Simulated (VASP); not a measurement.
# LaHg in VASP: notebook

The runs below take LaHg through single point, with PBE.

All numbers are computed with VASP 6.6.1; they aren't measurements. Logs are shortened: lines on timing, memory, paths and dates and some standing lists are left out, and cuts for length are marked.

### 1 The cell of the first run

The cell holds a disordered packing, 4 atoms: a = 5.038 Å, b = 5.703 Å, c = 4.408 Å, α = 82.03°, β = 93.17°, γ = 79.86°.

### 2 Single point, PBE

The input, INCAR:

```
SYSTEM = LaHg
PREC = Accurate
ENCUT = 400
EDIFF = 1E-6
ISMEAR = 1
SIGMA = 0.15
LREAL = .FALSE.
LASPH = .TRUE.
NELM = 200
ALGO = Normal
ISIF = 2
LWAVE = .FALSE.
LCHARG = .FALSE.
GGA = PE
NBANDS = 31
GGA_COMPAT = .FALSE.
LMAXMIX = 6
```

The input, KPOINTS:

```
Automatic mesh
0
G
  3 3 3
  0 0 0
```

The input, POSCAR:

```
LaHg
1.0
    4.9879300000      0.6741410000     -0.2240900000
    0.3068720000      5.5925000000      1.0723940000
   -0.0184910000     -0.2200460000      4.4024170000
Hg La
2 2
Direct
    0.6419743353      0.7282068176      0.8499988545
    0.5524201612      0.0280138520      0.2538403216
    0.9771329017      0.1347113027      0.8008566929
    0.2124188285      0.5977937827      0.3754486387
```

Potentials or basis: VASP PAW PBE potentials, release 64 (Hg, La).

On the command line:

```bash
$ cat potpaw_PBE.64/Hg/POTCAR potpaw_PBE.64/La/POTCAR > POTCAR
$ mpirun -np 1 vasp_std > vasp.out
```

OUTCAR:

```text
SYSTEM = LaHg
   PREC = Accurate
   ENCUT = 400
   EDIFF = 1E-6
   ISMEAR = 1
   LREAL = .FALSE.
   LASPH = .TRUE.
   NELM = 200
   ISIF = 2
   GGA = PE

 ion  position               nearest neighbor table
   1  0.642  0.728  0.850-   2 2.64   2 2.90   3 3.09   4 3.18   4 3.35   4 3.49   3 3.55   4 3.68
                             3 3.70
   2  0.552  0.028  0.254-   1 2.64   1 2.90   3 3.09   4 3.23   3 3.33   3 3.34   4 3.52   4 3.73

   3  0.977  0.135  0.801-   2 3.09   1 3.09   2 3.33   2 3.34   4 3.45   1 3.55   4 3.67   1 3.70

   4  0.212  0.598  0.375-   1 3.18   2 3.23   1 3.35   3 3.45   1 3.49   2 3.52   3 3.67   1 3.68
                             2 3.73

  LATTYP: Found a triclinic cell.
 ALAT       =     5.7026533794
 B/A-ratio  =     2.3764068090
 C/A-ratio  =     2.1068495722
 COS(alpha) =     0.0154098112
 COS(beta)  =     0.5025078109
 COS(gamma) =     0.8619950115

  Lattice vectors:

 A1 = (  -0.3068720000,  -5.5925000000,  -1.0723940000)
 A2 = (  -5.6201650000, -12.0791870000,   2.4817190000)
 A3 = (   4.7180400000,  -4.4782670000, -10.1013180000)

Analysis of symmetry for initial positions (statically):
=====================================================================
 Subroutine PRICEL returns:
 Original cell was already a primitive cell.

 Routine SETGRP: Setting up the symmetry group for a
 triclinic supercell.

 Subroutine GETGRP returns: Found  1 space group operations
 (whereof  1 operations were pure point group operations)
 out of a pool of  2 trial point group operations.

The static configuration has the point symmetry C_1 .

Analysis of symmetry for dynamics (positions and initial velocities):
=====================================================================
 Subroutine PRICEL returns:
 Original cell was already a primitive cell.

 Routine SETGRP: Setting up the symmetry group for a
 triclinic supercell.

 Subroutine GETGRP returns: Found  1 space group operations
 (whereof  1 operations were pure point group operations)
 out of a pool of  2 trial point group operations.

The dynamic configuration has the point symmetry C_1 .

 Subroutine INISYM returns: Found  1 space group operations
 (whereof  1 operations are pure point group operations),
 and found     1 'primitive' translations

----------------------------------------------------------------------------------------

                                     Primitive cell

  volume of cell :     123.0503

  direct lattice vectors                    reciprocal lattice vectors
     4.987930000  0.674141000 -0.224090000     0.202002722 -0.011140227  0.000291628
     0.306872000  5.592500000  1.072394000    -0.023718268  0.178421396  0.008818415
    -0.018491000 -0.220046000  4.402417000     0.016059841 -0.044029098  0.225014699

  length of vectors
     5.038266379  5.702653379  4.407951633     0.202309884  0.180206868  0.229843631

  position of ions in fractional coordinates (direct lattice)
     0.641974335  0.728206818  0.849998855
     0.552420161  0.028013852  0.253840322
     0.977132902  0.134711303  0.800856693
     0.212418828  0.597793783  0.375448639

  ion indices of the primitive-cell ions
   primitive index   ion index
                 1           1
                 2           2
                 3           3
                 4           4

----------------------------------------------------------------------------------------

 KPOINTS: Automatic mesh

Automatic generation of k-mesh.
 Grid dimensions read from file:
 generate k-points for:    3    3    3

 Generating k-lattice:

  Cartesian coordinates                     Fractional coordinates (reciprocal lattice)
     0.067334241 -0.003713409  0.000097209     0.333333333 -0.000000000 -0.000000000
    -0.007906089  0.059473799  0.002939472     0.000000000  0.333333333  0.000000000
     0.005353280 -0.014676366  0.075004900     0.000000000 -0.000000000  0.333333333

  Length of vectors
     0.067436628  0.060068956  0.076614544

  Shift w.r.t. Gamma in fractional coordinates (k-lattice)
     0.000000000  0.000000000  0.000000000

 Subroutine IBZKPT returns following result:
 ===========================================

 Found     14 irreducible k-points:

 Following reciprocal coordinates:
            Coordinates               Weight
  0.000000  0.000000  0.000000      1.000000
  0.333333  0.000000  0.000000      2.000000
  0.000000  0.333333  0.000000      2.000000
  0.333333  0.333333  0.000000      2.000000
 -0.333333  0.333333  0.000000      2.000000
  0.000000  0.000000  0.333333      2.000000
  0.333333  0.000000  0.333333      2.000000
 -0.333333  0.000000  0.333333      2.000000
  0.000000  0.333333  0.333333      2.000000
  0.333333  0.333333  0.333333      2.000000
 -0.333333  0.333333  0.333333      2.000000
 -0.000000 -0.333333  0.333333      2.000000
  0.333333 -0.333333  0.333333      2.000000
 -0.333333 -0.333333  0.333333      2.000000
   k-points           NKPTS =     14   k-points in BZ     NKDIM =     14   number of bands    NBANDS=     31
   number of dos      NEDOS =    301   number of ions     NIONS =      4
   total plane-waves  NPLWV =  43200
   dimension x,y,z NGX =    36 NGY =   40 NGZ =   30
   dimension x,y,z NGXF=    72 NGYF=   80 NGZF=   60
   ions per type =               2   2
   NGX,Y,Z   is equivalent  to a cutoff of  11.88, 11.66, 11.31 a.u.
   NGXF,Y,Z  is equivalent  to a cutoff of  23.76, 23.32, 22.63 a.u.
 SYSTEM =  LaHg
   PREC   = accura    normal or accurate (medium, high low for compatibility)
   ISTART =      0    job   : 0-new  1-cont  2-samecut
   ICHARG =      2    charge: 1-file 2-atom 10-const
   ISPIN  =      1    spin polarized calculation?
   LNONCOLLINEAR =      F non collinear calculations
   LSORBIT =      F    spin-orbit coupling
   LASPH  =      T    aspherical Exc in radial PAW
   ENCUT  =  400.0 eV  29.40 Ry    5.42 a.u.   8.22  9.30  7.19*2*pi/ulx,y,z
   NELM   =    200;   NELMIN=  2; NELMDL= -5     # of ELM steps
   EDIFF  = 0.1E-05   stopping-criterion for ELM
   LREAL  =      F    real-space projection
   EDIFFG = 0.1E-04   stopping-criterion for IOM
   NSW    =      0    number of steps for IOM
   IBRION =     -1    ionic relax: 0-MD 1-quasi-New 2-CG
   NFREE  =      0    steps in history (QN), initial steepest desc. (CG)
   ISIF   =      2    stress and relaxation
   ISYM   =      2    0-nonsym 1-usesym 2-fastsym
   POTIM  = 0.5000    time-step for ionic-motion
   TEBEG  =    0.0;   TEEND  =   0.0 temperature during run
   PSTRESS=    0.0 pullay stress
   NELECT =      46.0000    total number of electrons
   NUPDOWN=      -1.0000    fix difference up-down
   EMIN   =  10.00;   EMAX   =-10.00  energy-range for DOS
   EFERMI =   0.00;   METHOD = LEGACY
   ISMEAR =     1;   SIGMA  =   0.15  broadening in eV -4-tet -1-fermi 0-gaus
   EFERMI_NEDOS =   21; number of points for ismear=-14 and -15
   IALGO  =     38    algorithm
   IMIX   =      4    mixing-type and parameters
     AMIX     =   0.40;   BMIX     =  1.00
     AMIX_MAG =   1.60;   BMIX_MAG =  1.00
  volume/ion in A,a.u.               =      30.76       207.60
  Fermi-wavevector in a.u.,A,eV,Ry     =   1.179324  2.228600 18.923060  1.390806
  Thomas-Fermi vector in A             =   2.315637
   LORBIT       =      0    0 simple, 1 ext, 2 COOP (PROOUT), +10 PAW based schemes
   GGA     = PE    functional components
   LHFCALC =     F    Hartree Fock is set to
   AEXX    =    0.0000 exact exchange contribution
   IVDW    =     0    specifies the selected vdW correction
   LEPSILON=     F    determine dielectric tensor
   LRPA    =     F    only Hartree local field effects (RPA)
 non-spin polarized calculation
 Methfessel and Paxton  Order N= 1 SIGMA  =   0.15
  energy-cutoff  :      400.00
  volume of cell :      123.05
 maximum number of plane-waves:      2248
 NGX is ok and might be reduce to    36

 number of electron      45.9999994 magnetization

 Free energy of the ion-electron system (eV)
  ---------------------------------------------------
  ext. energy  EPLUGINS =         0.00000000
  ---------------------------------------------------
  free energy    TOTEN  =       -11.00600668 eV

  energy without entropy =      -11.00577996  energy(sigma->0) =      -11.00593111

 E-fermi :   6.0223     XC(G=0):  -9.9428

 val. band max:        5.9791012729   @ k =   0.0000   0.0000   0.3333
 cond. band min:       6.0607462307   @ k =   0.3333   0.3333   0.0000
 fundamental gap:      0.0816449579
 Fermi energy:         6.0222634589

 k-point     1 :       0.0000    0.0000    0.0000
  band No.  band energies     occupation
      1     -27.2051      2.00000
      2     -27.0279      2.00000
      3     -11.4433      2.00000
      4     -10.8818      2.00000
      5     -10.8341      2.00000
      6     -10.8066      2.00000
[... 23 lines left out ...]
     30       7.4767     -0.00000
     31       7.5591     -0.00000

 k-point     2 :       0.3333    0.0000    0.0000
  band No.  band energies     occupation
      1     -27.2000      2.00000
      2     -27.0301      2.00000
      3     -11.4379      2.00000
      4     -10.9758      2.00000
      5     -10.8396      2.00000
      6     -10.8141      2.00000
[... 23 lines left out ...]
     30       7.4357     -0.00000
     31       7.5703     -0.00000

 k-point     3 :       0.0000    0.3333    0.0000
  band No.  band energies     occupation
      1     -27.1742      2.00000
      2     -27.0596      2.00000
      3     -11.3119      2.00000
      4     -10.9518      2.00000
      5     -10.8079      2.00000
      6     -10.7601      2.00000
[... 23 lines left out ...]
     30       7.4276     -0.00000
     31       7.5364     -0.00000

 k-point     4 :       0.3333    0.3333    0.0000
  band No.  band energies     occupation
      1     -27.1716      2.00000
      2     -27.0594      2.00000
      3     -11.3393      2.00000
      4     -11.0182      2.00000
      5     -10.8392      2.00000
      6     -10.7752      2.00000
[... 295 lines left out ...]
     30       7.4484     -0.00000
     31       7.5336     -0.00000

 k-point    13 :       0.3333   -0.3333    0.3333
  band No.  band energies     occupation
      1     -27.1543      2.00000
      2     -27.0637      2.00000
      3     -11.3254      2.00000
      4     -11.0596      2.00000
      5     -10.9960      2.00000
      6     -10.7817      2.00000
[... 23 lines left out ...]
     30       7.5054     -0.00000
     31       7.5550     -0.00000

 k-point    14 :      -0.3333   -0.3333    0.3333
  band No.  band energies     occupation
      1     -27.1541      2.00000
      2     -27.0643      2.00000
      3     -11.3360      2.00000
      4     -11.0542      2.00000
      5     -10.9432      2.00000
      6     -10.7976      2.00000
[... 23 lines left out ...]
     30       7.5161     -0.00000
     31       7.5750     -0.00000

------------------------ aborting loop because EDIFF is reached ----------------------------------------

  FORCE on cell =-STRESS in cart. coord.  units (eV):
  Direction    XX          YY          ZZ          XY          YZ          ZX
  --------------------------------------------------------------------------------------
  -------------------------------------------------------------------------------------
  Total       -0.0406433      2.2161184      4.4362569      1.9438289      0.6708634      0.3317626
  in kB       -0.5291958     28.8549889     57.7623207     25.3096406      8.7349826      4.3197179
  external PRESSURE =      28.6960380 kB  Pullay stress =       0.0000000 kB

 VOLUME and BASIS-vectors are now :
 -----------------------------------------------------------------------------
  energy-cutoff  :      400.00
  volume of cell :      123.05
      direct lattice vectors                 reciprocal lattice vectors
     4.987930000  0.674141000 -0.224090000     0.202002722 -0.011140227  0.000291628
     0.306872000  5.592500000  1.072394000    -0.023718268  0.178421396  0.008818415
    -0.018491000 -0.220046000  4.402417000     0.016059841 -0.044029098  0.225014699

 POSITION                                       TOTAL-FORCE (eV/Angst)
 -----------------------------------------------------------------------------------
      3.40987      4.31824      4.37911         0.426743     -1.882297     -0.963612
      2.75934      0.47322      1.02376        -0.671043      1.551044      1.494457
      4.90040      1.23587      3.45120         0.424945      0.564207     -0.133226
      1.23603      3.40375      2.24635        -0.180646     -0.232955     -0.397618
 -----------------------------------------------------------------------------------
    total drift:                                0.001116     -0.000866      0.000156

  FREE ENERGIE OF THE ION-ELECTRON SYSTEM (eV)
  ---------------------------------------------------
  free  energy   TOTEN  =       -11.0060066794 eV

  energy  without entropy=      -11.0057799636  energy(sigma->0) =      -11.00593111
```

Wall time 46 s (1 thread of Intel Xeon 8481C, shared host); peak memory 0.21 GiB.

Results:

```
Free energy            : -11.0060 eV
Pressure               : 2.9 GPa
Largest force          : 2.256 eV/Å
Band gap on the k mesh : zero (bands 23 and 24 overlap by 0.27 eV)
```

Forces on the atoms (eV/Å):
```
Hg   0.427 -1.882 -0.964
Hg  -0.671  1.551  1.494
La   0.425  0.564 -0.133
La  -0.181 -0.233 -0.398
```

Caveat: the k points lie up to 0.48 Å⁻¹ apart; spin-orbit coupling is left out, which moves the levels of the heavy elements.

(Part 1 of 2 ends here.)

The gap in the log of VASP goes by the Fermi energy; the results here count the filled bands.